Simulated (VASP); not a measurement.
# La (P6_3/mmc) in VASP: single point with PBEsol

Aim: the single point of La with PBEsol.

All numbers are computed with VASP 6.6.1; they aren't measurements. Logs are shortened: lines on timing, memory, paths and dates and some standing lists are left out, and cuts for length are marked.

## (1) The cell of the first run

Symmetry: P6_3/mmc, No. 194, hexagonal system. The conventional cell has a = 3.770 Å, b = 3.770 Å, c = 12.159 Å, α = 90.00°, β = 90.00°, γ = 120.00°. La (site symmetry -6m2) has 12 La at 3.74 to 3.77 Å within 4.9 Å. Within 4.9 Å of La (site symmetry -3m) lie 12 La at 3.74 to 3.77 Å.

## (2) Single point, PBEsol

File INCAR:

```
SYSTEM = La
ALGO = All
EDIFF = 1E-6
ENCUT = 500
GGA = PS
GGA_COMPAT = .FALSE.
ISEARCH = 1
ISIF = 2
ISMEAR = -1
KPAR = 4
LASPH = .TRUE.
LCHARG = .FALSE.
LMAXMIX = 6
LREAL = .FALSE.
LWAVE = .FALSE.
NBANDS = 30
NELM = 300
PREC = Accurate
SIGMA = 0.05
```

File KPOINTS:

```
k-points
0
G
  8 8 3
  0 0 0
```

File POSCAR:

```
La
1.0
    3.7700000000      0.0000000000      0.0000000000
   -1.8850000000      3.2649157723      0.0000000000
    0.0000000000      0.0000000000     12.1590000000
La
4
Direct
    0.6666666667      0.3333333333      0.2500000000
    0.3333333333      0.6666666667      0.7500000000
    0.0000000000      0.0000000000      0.5000000000
    0.0000000000      0.0000000000      0.0000000000
```

Potentials or basis: VASP PAW PBE potentials, release 64 (La).

Run with:

```
$ cat potpaw_PBE.64/La/POTCAR > POTCAR
$ mpirun -np 4 vasp_std > vasp.out
```

OUTCAR:

```text
SYSTEM = La
   EDIFF = 1E-6
   ENCUT = 500
   GGA = PS
   ISIF = 2
   ISMEAR = -1
   LASPH = .TRUE.
   LREAL = .FALSE.
   NELM = 300
   PREC = Accurate

 ion  position               nearest neighbor table
   1  0.667  0.333  0.250-
   2  0.333  0.667  0.750-
   3  0.000  0.000  0.500-
   4  0.000  0.000  0.000-

  LATTYP: Found a hexagonal cell.
 ALAT       =     3.7700000000
 C/A-ratio  =     3.2251989390

  Lattice vectors:

 A1 = (   3.7700000000,   0.0000000000,   0.0000000000)
 A2 = (  -1.8850000000,   3.2649157723,   0.0000000000)
 A3 = (   0.0000000000,   0.0000000000,  12.1590000000)

Analysis of symmetry for initial positions (statically):
=====================================================================
 Subroutine PRICEL returns:
 Original cell was already a primitive cell.

 Routine SETGRP: Setting up the symmetry group for a
 hexagonal supercell.

 Subroutine GETGRP returns: Found 24 space group operations
 (whereof 12 operations were pure point group operations)
 out of a pool of 24 trial point group operations.

The static configuration has the point symmetry D_3d.
 The point group associated with its full space group is D_6h.

Analysis of symmetry for dynamics (positions and initial velocities):
=====================================================================
 Subroutine PRICEL returns:
 Original cell was already a primitive cell.

 Routine SETGRP: Setting up the symmetry group for a
 hexagonal supercell.

 Subroutine GETGRP returns: Found 24 space group operations
 (whereof 12 operations were pure point group operations)
 out of a pool of 24 trial point group operations.

The dynamic configuration has the point symmetry D_3d.
 The point group associated with its full space group is D_6h.

 Subroutine INISYM returns: Found 24 space group operations
 (whereof 12 operations are pure point group operations),
 and found     1 'primitive' translations

----------------------------------------------------------------------------------------

                                     Primitive cell

  volume of cell :     149.6619

  direct lattice vectors                    reciprocal lattice vectors
[... 81 lines left out ...]
   LNONCOLLINEAR =      F non collinear calculations
   LSORBIT =      F    spin-orbit coupling
   LASPH  =      T    aspherical Exc in radial PAW
   ENCUT  =  500.0 eV  36.75 Ry    6.06 a.u.   6.87  6.87 22.17*2*pi/ulx,y,z
   NELM   =    300;   NELMIN=  2; NELMDL= -5     # of ELM steps
   EDIFF  = 0.1E-05   stopping-criterion for ELM
   LREAL  =      F    real-space projection
   EDIFFG = 0.1E-04   stopping-criterion for IOM
   NSW    =      0    number of steps for IOM
   IBRION =     -1    ionic relax: 0-MD 1-quasi-New 2-CG
   NFREE  =      0    steps in history (QN), initial steepest desc. (CG)
   ISIF   =      2    stress and relaxation
   ISYM   =      2    0-nonsym 1-usesym 2-fastsym
   POTIM  = 0.5000    time-step for ionic-motion
   TEBEG  =    0.0;   TEEND  =   0.0 temperature during run
   PSTRESS=    0.0 pullay stress
   NELECT =      44.0000    total number of electrons
   NUPDOWN=      -1.0000    fix difference up-down
   EMIN   =  10.00;   EMAX   =-10.00  energy-range for DOS
   EFERMI =   0.00;   METHOD = LEGACY
   ISMEAR =    -1;   SIGMA  =   0.05  broadening in eV -4-tet -1-fermi 0-gaus
   EFERMI_NEDOS =   21; number of points for ismear=-14 and -15
   IALGO  =     58    algorithm
   IMIX   =      4    mixing-type and parameters
     AMIX     =   0.40;   BMIX     =  1.00
     AMIX_MAG =   1.60;   BMIX_MAG =  1.00
  volume/ion in A,a.u.               =      37.42       252.49
  Fermi-wavevector in a.u.,A,eV,Ry     =   1.088567  2.057094 16.122618  1.184979
  Thomas-Fermi vector in A             =   2.224752
   LORBIT       =      0    0 simple, 1 ext, 2 COOP (PROOUT), +10 PAW based schemes
   GGA     = PS    functional components
   LHFCALC =     F    Hartree Fock is set to
   AEXX    =    0.0000 exact exchange contribution
   IVDW    =     0    specifies the selected vdW correction
   LEPSILON=     F    determine dielectric tensor
   LRPA    =     F    only Hartree local field effects (RPA)
 non-spin polarized calculation
  energy-cutoff  :      500.00
  volume of cell :      149.66
 maximum number of plane-waves:      3822
 NGX is ok and might be reduce to    28

 number of electron      44.0000000 magnetization

 Free energy of the ion-electron system (eV)
  ---------------------------------------------------
  ext. energy  EPLUGINS =         0.00000000
  ---------------------------------------------------
  free energy    TOTEN  =       -21.31801421 eV

  energy without entropy =      -21.26643244  energy(sigma->0) =      -21.29222332

 E-fermi :   7.6713     XC(G=0):  -9.6535

 val. band max:        7.6630755355   @ k =   0.1250   0.1250   0.0000
 cond. band min:       7.6789571319   @ k =   0.2500   0.1250   0.0000
 fundamental gap:      0.0158815964
 Fermi energy:         7.6712840920

 k-point     1 :       0.0000    0.0000    0.0000
  band No.  band energies     occupation
      1     -25.1994      2.00000
      2     -25.1061      2.00000
      3     -25.0954      2.00000
      4     -24.9988      2.00000
      5      -9.5314      2.00000
      6      -8.8801      2.00000
[... 649 lines left out ...]
     29       9.2712      0.00000
     30       9.2986      0.00000

------------------------ aborting loop because EDIFF is reached ----------------------------------------

  FORCE on cell =-STRESS in cart. coord.  units (eV):
  Direction    XX          YY          ZZ          XY          YZ          ZX
  --------------------------------------------------------------------------------------
  -------------------------------------------------------------------------------------
  Total       -2.1064072     -2.1064072     -2.1509692      0.0000000      0.0000000     -0.0000000
  in kB      -22.5497495    -22.5497495    -23.0267998      0.0000000      0.0000000     -0.0000000
  external PRESSURE =     -22.7087663 kB  Pullay stress =       0.0000000 kB

 VOLUME and BASIS-vectors are now :
 -----------------------------------------------------------------------------
  energy-cutoff  :      500.00
  volume of cell :      149.66
      direct lattice vectors                 reciprocal lattice vectors
     3.770000000  0.000000000  0.000000000     0.265251989  0.153143307  0.000000000
    -1.885000000  3.264915772  0.000000000     0.000000000  0.306286615  0.000000000
     0.000000000  0.000000000 12.159000000     0.000000000  0.000000000  0.082243606

 POSITION                                       TOTAL-FORCE (eV/Angst)
 -----------------------------------------------------------------------------------
      1.88500      1.08831      3.03975        -0.000000      0.000000      0.000000
     -0.00000      2.17661      9.11925        -0.000000      0.000000     -0.000000
      0.00000      0.00000      6.07950         0.000000      0.000000      0.000000
      0.00000      0.00000      0.00000         0.000000      0.000000      0.000000
 -----------------------------------------------------------------------------------
    total drift:                               -0.000000      0.000000      0.000000

  FREE ENERGIE OF THE ION-ELECTRON SYSTEM (eV)
  ---------------------------------------------------
  free  energy   TOTEN  =       -21.3180142052 eV

  energy  without entropy=      -21.2664337664  energy(sigma->0) =      -21.29222399
```

OSZICAR:

```text
N       E                     dE             d eps       ncg     rms           ort
DAV:   1     0.567906505874E+03    0.56791E+03   -0.15749E+04   600   0.219E+03
DAV:   2     0.111428267320E+03   -0.45648E+03   -0.44659E+03   600   0.389E+02
DAV:   3    -0.504027728167E+01   -0.11647E+03   -0.11409E+03   600   0.229E+02
DAV:   4    -0.190095288647E+02   -0.13969E+02   -0.13493E+02   600   0.823E+01
DAV:   5    -0.210757777040E+02   -0.20662E+01   -0.20144E+01   600   0.336E+01
SDA:   6    -0.209449698057E+02    0.13081E+00   -0.20144E+01   600   0.112E+01   0.000E+00
CGA:   7    -0.210093562742E+02   -0.64386E-01   -0.64384E-01   600   0.715E+00  -0.104E-02
CGA:   8    -0.211057707663E+02   -0.96414E-01   -0.96250E-01   600   0.419E+00  -0.956E-03
CGA:   9    -0.211593864694E+02   -0.53616E-01   -0.53606E-01   600   0.293E+00  -0.280E-03
CGA:  10    -0.212005846248E+02   -0.41198E-01   -0.41207E-01   600   0.231E+00  -0.115E-03
CGA:  11    -0.212267406186E+02   -0.26156E-01   -0.26143E-01   600   0.128E+00  -0.186E-03
CGA:  12    -0.212486700539E+02   -0.21929E-01   -0.21931E-01   600   0.106E+00  -0.242E-03
[... 27 lines left out ...]
CGA:  40    -0.213180132617E+02   -0.14837E-05   -0.14792E-05   600   0.198E-05   0.261E-06
CGA:  41    -0.213180142052E+02   -0.94356E-06   -0.93760E-06   600   0.113E-05   0.251E-06
   1 F= -.21318014E+02 E0= -.21292224E+02  d E =-.515804E-01
```

stdout:

```text
POSCAR found type information on POSCAR La
 POSCAR found :  1 types and       4 ions
 scaLAPACK will be used
 -----------------------------------------------------------------------------
|                                                                             |
[... 83 lines left out ...]
 gam= 0.768 trial= 0.825  step=  0.8526 mean=  0.8254
 gam= 0.600 g(H,U,f)=  0.182E-05 0.131E-06 0.288E-07 ort(H,U,f) = 0.413E-06-0.124E-06-0.280E-07
 gam= 0.600 trial= 0.828  step=  0.8792 mean=  0.8281
 gam= 0.572 g(H,U,f)=  0.108E-05 0.461E-07 0.776E-08 ort(H,U,f) = 0.287E-06-0.303E-07-0.549E-08
 gam= 0.572 trial= 0.833  step=  0.9634 mean=  0.8332
 final diagonalization occupied
```

Wall time 98 s (4 MPI ranks of AMD EPYC 7R43 (Zen 3), shared host); peak memory 0.33 GiB.

What came out:

```yaml
Free_energy: -21.3180 eV
Pressure: -2.3 GPa
Band_gap_on_the_k_mesh: zero (bands 22 and 23 overlap by 1.22 eV)
```

Caveat: the PAW data sets were made with another functional, which shifts forces and pressure a little; spin-orbit coupling is left out, which moves the levels of the heavy elements.
